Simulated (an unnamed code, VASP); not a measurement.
One calculation of Hg, two programs

Contents of INCAR:

```
PREC = Accurate
ENCUT = 600
EDIFF = 1E-7
ISMEAR = -1
SIGMA = 0.1
LREAL = F
LASPH = T
NELM = 100
ALGO = Normal
ISIF = 3
LWAVE = F
LCHARG = F
GGA = B5
ALDAX = 1.0
AGGAX = 1.0
AGGAC = 1.0
ALDAC = 0.0
IBRION = 2
NSW = 80
EDIFFG = -0.01
```

KPOINTS

```
Automatic mesh
0
Gamma
  11 11 3
```

Contents of POSCAR:

```
Hg
1.0
    3.1954827370      0.0000000000      0.0000000000
   -1.5977413685      2.7673692276      0.0000000000
    0.0000000000      0.0000000000     10.4364466190
Hg
4
Direct
    0.0000000000      0.0000000000      0.0000000000
    0.0000000000      0.0000000000      0.5000000000
    0.3333333333      0.6666666667      0.2500000000
    0.6666666667      0.3333333333      0.7500000000
```

Input for the unnamed code:

```yaml
crystal:
  lattice:
    - [3.195482737, 0.0, 0.0]
    - [-1.5977413685, 2.7673692276, 0.0]
    - [0.0, 0.0, 10.436446619]
  atoms:
    - { symbol: Hg, position: [0.0, 0.0, 0.0] }
    - { symbol: Hg, position: [0.0, 0.0, 0.5] }
    - { symbol: Hg, position: [0.3333333333, 0.6666666667, 0.25] }
    - { symbol: Hg, position: [0.6666666667, 0.3333333333, 0.75] }
hamiltonian:
  xc: blyp
  pseudopotentials:
    kind: paw
    paw:
      Hg: "pseudopotentials/Hg.paw"
basis:
  ecutwfc: 420
  fft_grid_basis: typed
kpoints:
  mp_grid: { grid: [11, 11, 3], shift: [0, 0, 0] }
magnetization:
  spin_polarized: false
scf:
  occupations: { method: fermi_dirac, width: 0.1 }
relax:
  max_steps: 60
  f_tol: 0.01
  cell: {}
```

Alike in both runs: task relaxation of cell and atoms; functional BLYP; k mesh 11 × 11 × 3; occupations fermi-dirac, width 0.1 eV; no spin polarisation.

|  | VASP | unnamed code |
| --- | --- | --- |
| version | VASP 6.6.1 | unnamed code |
| potentials or method | VASP PAW PBE potentials, release 64 (Hg), cutoff 600 eV | plane waves (420 eV) with PAW, scalar-relativistic |
| valence electrons in the cell | 48 | 80 |

The unnamed code gave:

```
relaxed volume (Å³/atom)                                     : 154.57
relaxed cell length with the largest relative difference (Å) : 6.084
```

Which values does VASP return?

Relaxed volume (Å³/atom): 49.03; relaxed cell length with the largest relative difference (Å): 4.099.

VASP's potentials were made for PBE, not for BLYP. One of these differences is far larger than is usual between the two programs; its cause wasn't traced. VASP's potentials hold 48 valence electrons a cell and the unnamed code's 80, so a difference there can come from the potentials and not from the codes.

Neither program's run includes spin-orbit coupling. Noted on VASP's run: the volume moved by over 15 %.

How long it took:

|  | unnamed code | VASP |
| --- | --- | --- |
| wall time | 150 s | not given |
| run on | 2 threads | 1 core |
| processor | Intel Xeon 6975P-C (Granite Rapids) | AMD EPYC 9R14 (Zen 4) |
| launch command | `dft run input.yaml --threads 2 --pin off --max-ram 5120MiB --backend cpu --events-out ev --progress --plain --runs-dir out` | `mpirun -np 1 vasp_std > vasp.out` |

Each run was timed once on a shared host, so it is rough. The unnamed code's time covers its whole relaxation, of 33 steps. The unnamed code was a development build. These times show the scale of the cost.
